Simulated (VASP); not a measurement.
# Cr (P6/mmm) in VASP: notebook

Runs on Cr. Level: PBE. Tasks: single point.

Everything below comes from runs of VASP 6.6.1. Logs are shortened: lines on timing, memory, paths and dates and some standing lists are left out, and cuts for length are marked.

## (1) The cell of the first run

Symmetry: P6/mmm, No. 191, hexagonal system. The conventional cell has a = 4.234 Å, b = 4.234 Å, c = 2.290 Å, α = 90.00°, β = 90.00°, γ = 120.00°. Within 3.0 Å of Cr (site symmetry 6/mmm) lie 14 Cr at 2.29 to 2.70 Å. Cr (site symmetry -6m2) has 11 Cr at 2.29 to 2.70 Å within 3.0 Å.

This isn't the form of Cr at room conditions, which is bcc.

## (2) Single point, PBE (11.85 Å³/atom)

The input, INCAR:

```
SYSTEM = Cr
ALGO = Normal
EDIFF = 1E-7
ENCUT = 520
GGA = PE
ISIF = 2
ISMEAR = -1
LASPH = .True.
LCHARG = .False.
LREAL = .False.
LWAVE = .False.
NBANDS = 25
NELM = 60
PREC = Accurate
SIGMA = 0.1
```

The input, KPOINTS:

```
k-points
0
Gamma
  10 10 15
  0 0 0
```

The input, POSCAR:

```
Cr
1.0
    4.2337145407      0.0000000000      0.0000000000
   -2.1168572704      3.6665043446      0.0000000000
    0.0000000000      0.0000000000      2.2904269274
Cr
3
Direct
    1.0000000000      0.0000000000      0.0000000000
    0.3333333333      0.6666666667      0.5000000000
    0.6666666667      0.3333333333      0.5000000000
```

Potentials or basis: VASP PAW PBE potentials, release 64 (Cr_pv).

Run with:

```sh
> cat potpaw_PBE.64/Cr_pv/POTCAR > POTCAR
> mpirun -np 1 vasp_std > vasp.out
```

OUTCAR:

```text
SYSTEM = Cr
   EDIFF = 1E-7
   ENCUT = 520
   GGA = PE
   ISIF = 2
   ISMEAR = -1
   LASPH = .True.
   LREAL = .False.
   NELM = 60
   PREC = Accurate

 ion  position               nearest neighbor table
   1  0.000  0.000  0.000-   2 2.70   3 2.70   2 2.70   3 2.70   3 2.70   3 2.70   2 2.70   2 2.70
                             3 2.70   3 2.70   2 2.70   2 2.70
   2  0.333  0.667  0.500-   3 2.44   3 2.44   3 2.44   1 2.70   1 2.70   1 2.70   1 2.70   1 2.70
                             1 2.70
   3  0.667  0.333  0.500-   2 2.44   2 2.44   2 2.44   1 2.70   1 2.70   1 2.70   1 2.70   1 2.70
                             1 2.70

  LATTYP: Found a hexagonal cell.
 ALAT       =     4.2337145407
 C/A-ratio  =     0.5409970147

  Lattice vectors:

 A1 = (   4.2337145407,   0.0000000000,   0.0000000000)
 A2 = (  -2.1168572704,   3.6665043446,   0.0000000000)
 A3 = (   0.0000000000,   0.0000000000,   2.2904269274)

Analysis of symmetry for initial positions (statically):
=====================================================================
 Subroutine PRICEL returns:
 Original cell was already a primitive cell.

 Routine SETGRP: Setting up the symmetry group for a
 hexagonal supercell.

 Subroutine GETGRP returns: Found 24 space group operations
 (whereof 24 operations were pure point group operations)
 out of a pool of 24 trial point group operations.

The static configuration has the point symmetry D_6h.

Analysis of symmetry for dynamics (positions and initial velocities):
=====================================================================
 Subroutine PRICEL returns:
 Original cell was already a primitive cell.

 Routine SETGRP: Setting up the symmetry group for a
 hexagonal supercell.

 Subroutine GETGRP returns: Found 24 space group operations
 (whereof 24 operations were pure point group operations)
 out of a pool of 24 trial point group operations.

The dynamic configuration has the point symmetry D_6h.

 Subroutine INISYM returns: Found 24 space group operations
 (whereof 24 operations are pure point group operations),
 and found     1 'primitive' translations

----------------------------------------------------------------------------------------

                                     Primitive cell

  volume of cell :      35.5541

  direct lattice vectors                    reciprocal lattice vectors
     4.233714541  0.000000000  0.000000000     0.236199203  0.136369673  0.000000000
    -2.116857270  3.666504345  0.000000000     0.000000000  0.272739347  0.000000000
     0.000000000  0.000000000  2.290426927     0.000000000  0.000000000  0.436599827

  length of vectors
     4.233714541  4.233714541  2.290426927     0.272739347  0.272739347  0.436599827

  position of ions in fractional coordinates (direct lattice)
     0.000000000  0.000000000  0.000000000
     0.333333333  0.666666667  0.500000000
     0.666666667  0.333333333  0.500000000

  ion indices of the primitive-cell ions
   primitive index   ion index
                 1           1
                 2           2
                 3           3

----------------------------------------------------------------------------------------

 KPOINTS: k-points

Automatic generation of k-mesh.
 Grid dimensions read from file:
 generate k-points for:   10   10   15

 Generating k-lattice:

  Cartesian coordinates                     Fractional coordinates (reciprocal lattice)
     0.023619920  0.013636967  0.000000000     0.100000000  0.000000000  0.000000000
     0.000000000  0.027273935  0.000000000     0.000000000  0.100000000  0.000000000
     0.000000000  0.000000000  0.029106655     0.000000000  0.000000000  0.066666667

  Length of vectors
     0.027273935  0.027273935  0.029106655

  Shift w.r.t. Gamma in fractional coordinates (k-lattice)
     0.000000000  0.000000000  0.000000000

 Subroutine IBZKPT returns following result:
 ===========================================

 Found    112 irreducible k-points:

 Following reciprocal coordinates:
            Coordinates               Weight
  0.000000  0.000000  0.000000      1.000000
  0.100000 -0.000000  0.000000      6.000000
  0.200000 -0.000000  0.000000      6.000000
  0.300000  0.000000  0.000000      6.000000
  0.400000 -0.000000  0.000000      6.000000
  0.500000  0.000000  0.000000      3.000000
[... 16 lines left out ...]
  0.300000  0.100000  0.066667     24.000000
  0.400000  0.100000  0.066667     24.000000
 [... further k-points ...]
   k-points           NKPTS =    112   k-points in BZ     NKDIM =    112   number of bands    NBANDS=     25
   number of dos      NEDOS =    301   number of ions     NIONS =      3
   total plane-waves  NPLWV =  18432
   dimension x,y,z NGX =    32 NGY =   32 NGZ =   18
   dimension x,y,z NGXF=    64 NGYF=   64 NGZF=   36
   ions per type =               3
   NGX,Y,Z   is equivalent  to a cutoff of  12.57, 12.57, 13.06 a.u.
   NGXF,Y,Z  is equivalent  to a cutoff of  25.13, 25.13, 26.13 a.u.
 SYSTEM =  Cr
   PREC   = accura    normal or accurate (medium, high low for compatibility)
   ISTART =      0    job   : 0-new  1-cont  2-samecut
   ICHARG =      2    charge: 1-file 2-atom 10-const
   ISPIN  =      1    spin polarized calculation?
   LNONCOLLINEAR =      F non collinear calculations
   LSORBIT =      F    spin-orbit coupling
   LASPH  =      T    aspherical Exc in radial PAW
   ENCUT  =  520.0 eV  38.22 Ry    6.18 a.u.   7.87  7.87  4.26*2*pi/ulx,y,z
   NELM   =     60;   NELMIN=  2; NELMDL= -5     # of ELM steps
   EDIFF  = 0.1E-06   stopping-criterion for ELM
   LREAL  =      F    real-space projection
   EDIFFG = 0.1E-05   stopping-criterion for IOM
   NSW    =      0    number of steps for IOM
   IBRION =     -1    ionic relax: 0-MD 1-quasi-New 2-CG
   NFREE  =      0    steps in history (QN), initial steepest desc. (CG)
   ISIF   =      2    stress and relaxation
   ISYM   =      2    0-nonsym 1-usesym 2-fastsym
   POTIM  = 0.5000    time-step for ionic-motion
   TEBEG  =    0.0;   TEEND  =   0.0 temperature during run
   PSTRESS=    0.0 pullay stress
   NELECT =      36.0000    total number of electrons
   NUPDOWN=      -1.0000    fix difference up-down
   EMIN   =  10.00;   EMAX   =-10.00  energy-range for DOS
   EFERMI =   0.00;   METHOD = LEGACY
   ISMEAR =    -1;   SIGMA  =   0.10  broadening in eV -4-tet -1-fermi 0-gaus
   EFERMI_NEDOS =   21; number of points for ismear=-14 and -15
   IALGO  =     38    algorithm
   IMIX   =      4    mixing-type and parameters
     AMIX     =   0.40;   BMIX     =  1.00
     AMIX_MAG =   1.60;   BMIX_MAG =  1.00
  volume/ion in A,a.u.               =      11.85        79.98
  Fermi-wavevector in a.u.,A,eV,Ry     =   1.643913  3.106546 36.769080  2.702451
  Thomas-Fermi vector in A             =   2.733968
   LORBIT       =      0    0 simple, 1 ext, 2 COOP (PROOUT), +10 PAW based schemes
   GGA     = PE    functional components
   LHFCALC =     F    Hartree Fock is set to
   AEXX    =    0.0000 exact exchange contribution
   IVDW    =     0    specifies the selected vdW correction
   LEPSILON=     F    determine dielectric tensor
   LRPA    =     F    only Hartree local field effects (RPA)
 non-spin polarized calculation
  energy-cutoff  :      520.00
  volume of cell :       35.55
 maximum number of plane-waves:       974
 NGX is ok and might be reduce to    32
   NGX = 15   NGY = 15   NGZ =  9

 number of electron      35.9999986 magnetization

 Free energy of the ion-electron system (eV)
  ---------------------------------------------------
  ext. energy  EPLUGINS =         0.00000000
  ---------------------------------------------------
  free energy    TOTEN  =       -27.60002472 eV

  energy without entropy =      -27.44274221  energy(sigma->0) =      -27.52138347

 E-fermi :  10.5513     XC(G=0): -13.4929

 val. band max:       10.5512520145   @ k =   0.2000   0.1000   0.3333
 cond. band min:      10.5536387560   @ k =   0.1000  -0.0000   0.2667
 fundamental gap:      0.0023867414
 Fermi energy:        10.5512956348

 k-point     1 :       0.0000    0.0000    0.0000
  band No.  band energies     occupation
      1     -32.5931      2.00000
      2     -32.5931      2.00000
      3     -32.5625      2.00000
      4     -32.5625      2.00000
      5     -32.0376      2.00000
      6     -32.0376      2.00000
[... 17 lines left out ...]
     24      13.1797      0.00000
     25      13.1797      0.00000

 k-point     2 :       0.1000   -0.0000    0.0000
  band No.  band energies     occupation
      1     -32.6511      2.00000
      2     -32.6395      2.00000
      3     -32.5006      2.00000
      4     -32.4937      2.00000
      5     -32.0608      2.00000
      6     -32.0412      2.00000
[... 17 lines left out ...]
     24      13.1075      0.00000
     25      13.1671      0.00000

 k-point     3 :       0.2000   -0.0000    0.0000
  band No.  band energies     occupation
      1     -32.7127      2.00000
      2     -32.6637      2.00000
      3     -32.4278      2.00000
      4     -32.4085      2.00000
      5     -32.1238      2.00000
      6     -32.0517      2.00000
[... 17 lines left out ...]
     24      12.9084      0.00000
     25      13.1287      0.00000

 k-point     4 :       0.3000    0.0000    0.0000
  band No.  band energies     occupation
      1     -32.7608      2.00000
      2     -32.6468      2.00000
      3     -32.3629      2.00000
      4     -32.3538      2.00000
      5     -32.1978      2.00000
      6     -32.0676      2.00000
[... 17 lines left out ...]
     24      12.6431      0.00000
     25      13.0632      0.00000
[... 477 lines left out ...]
 k-point    22 :       0.2000    0.1000    0.0667
  band No.  band energies     occupation
      1     -32.7183      2.00000
      2     -32.6686      2.00000
      3     -32.3827      2.00000
      4     -32.3561      2.00000
      5     -32.1745      2.00000
      6     -32.0560      2.00000
[... 17 lines left out ...]
     24      12.5927      0.00000
     25      12.9781      0.00000

 k-point    23 :       0.3000    0.1000    0.0667
  band No.  band energies     occupation
      1     -32.7529      2.00000
      2     -32.6311      2.00000
      3     -32.3793      2.00000
      4     -32.3082      2.00000
      5     -32.2171      2.00000
      6     -32.0695      2.00000
[... 17 lines left out ...]
     24      12.6406      0.00000
     25      12.8928      0.00000

 k-point    24 :       0.4000    0.1000    0.0667
  band No.  band energies     occupation
      1     -32.7714      2.00000
      2     -32.5582      2.00000
      3     -32.4618      2.00000
      4     -32.2818      2.00000
      5     -32.2057      2.00000
      6     -32.0799      2.00000
[... 17 lines left out ...]
     24      12.7703      0.00000
     25      12.8608      0.00000

 [... further k-points ...]

------------------------ aborting loop because EDIFF is reached ----------------------------------------

  FORCE on cell =-STRESS in cart. coord.  units (eV):
  Direction    XX          YY          ZZ          XY          YZ          ZX
  --------------------------------------------------------------------------------------
  -------------------------------------------------------------------------------------
  Total       -0.1114935     -0.1114935      0.0395129      0.0000000     -0.0000000     -0.0000000
  in kB       -5.0242346     -5.0242346      1.7805721      0.0000000     -0.0000000     -0.0000000
  external PRESSURE =      -2.7559657 kB  Pullay stress =       0.0000000 kB

 VOLUME and BASIS-vectors are now :
 -----------------------------------------------------------------------------
  energy-cutoff  :      520.00
  volume of cell :       35.55
      direct lattice vectors                 reciprocal lattice vectors
     4.233714541  0.000000000  0.000000000     0.236199203  0.136369673  0.000000000
    -2.116857270  3.666504345  0.000000000     0.000000000  0.272739347  0.000000000
     0.000000000  0.000000000  2.290426927     0.000000000  0.000000000  0.436599827

 POSITION                                       TOTAL-FORCE (eV/Angst)
 -----------------------------------------------------------------------------------
      0.00000      0.00000      0.00000         0.000000      0.000000      0.000000
     -0.00000      2.44434      1.14521         0.000000      0.000000      0.000000
      2.11686      1.22217      1.14521        -0.000000      0.000000     -0.000000
 -----------------------------------------------------------------------------------
    total drift:                               -0.000000      0.000000      0.000000

  FREE ENERGIE OF THE ION-ELECTRON SYSTEM (eV)
  ---------------------------------------------------
  free  energy   TOTEN  =       -27.6000247170 eV

  energy  without entropy=      -27.4427422143  energy(sigma->0) =      -27.52138347
```

Wall time 2.3 min (1 thread of Intel Xeon 8259CL, shared host); peak memory 0.2 GiB.

Results:

- Free energy: -27.6000 eV
- Pressure: -0.3 GPa
- Band gap on the k mesh: zero (bands 18 and 19 overlap by 0.74 eV)

Levels at points of the mesh, in eV from the Fermi level:
| k point | band 16 | band 17 | band 18 | band 19 | band 20 | band 21 |
| --- | --- | --- | --- | --- | --- | --- |
| (0.00, 0.00, 0.00) | -2.06 | -1.81 | -0.32 | -0.32 | 1.31 | 1.31 |
| (0.50, 0.00, 0.00) | -1.78 | -1.61 | 0.42 | 0.75 | 1.34 | 1.44 |

Caveat: the run has no spin polarisation. Spin polarisation is off, so any magnetic state and its effect on volume and gap are missing.

## (3) Single point, PBE (12.33 Å³/atom)

This run uses another cell than the first one, of 12.33 Å³/atom.

The input, INCAR:

```
PREC = Accurate
ENCUT = 520
EDIFF = 1E-6
ISMEAR = -1
SIGMA = 0.1
LREAL = F
LASPH = T
NELM = 100
ALGO = Normal
ISIF = 2
LWAVE = F
LCHARG = T
GGA = PE
LELF = T
LVHAR = T
NBANDS = 25
```

The input, KPOINTS:

```
regular mesh
0
Gamma
  10 10 15
```

The input, POSCAR:

```
Cr
1.0
    4.2894277000      0.0000000000      0.0000000000
   -2.1447138500      3.7147533559      0.0000000000
    0.0000000000      0.0000000000      2.3205675803
Cr
3
Direct
    1.0000000000      0.0000000000      0.0000000000
    0.3333333333      0.6666666667      0.5000000000
    0.6666666667      0.3333333333      0.5000000000
```

Potentials or basis: VASP PAW PBE potentials, release 64 (Cr_pv).

Run with:

```sh
> cat potpaw_PBE.64/Cr_pv/POTCAR > POTCAR
> mpirun -np 1 vasp_std > vasp.out
```

Wall time 2.3 min (1 thread of Intel Xeon 8259CL, shared host); peak memory 0.2 GiB.

Results (log left out):

```
Free energy            : -27.5593 eV
Pressure               : -8.8 GPa
Band gap on the k mesh : zero (bands 18 and 19 overlap by 0.66 eV)
```

Levels at points of the mesh, in eV from the Fermi level:
| k point | band 15 | band 16 | band 17 | band 18 | band 19 | band 20 | band 21 | band 22 |
| --- | --- | --- | --- | --- | --- | --- | --- | --- |
| (0.00, 0.00, 0.00) | -1.98 | -1.98 | -1.72 | -0.30 | -0.30 | 1.25 | 1.25 | 1.30 |
| (0.50, 0.00, 0.00) | -1.86 | -1.69 | -1.51 | 0.36 | 0.72 | 1.27 | 1.38 | 1.43 |

Caveat: the cell stands under tension; the run has no spin polarisation. Spin polarisation is off, so any magnetic state and its effect on volume and gap are missing.

(Continued in part 2 of 2.)
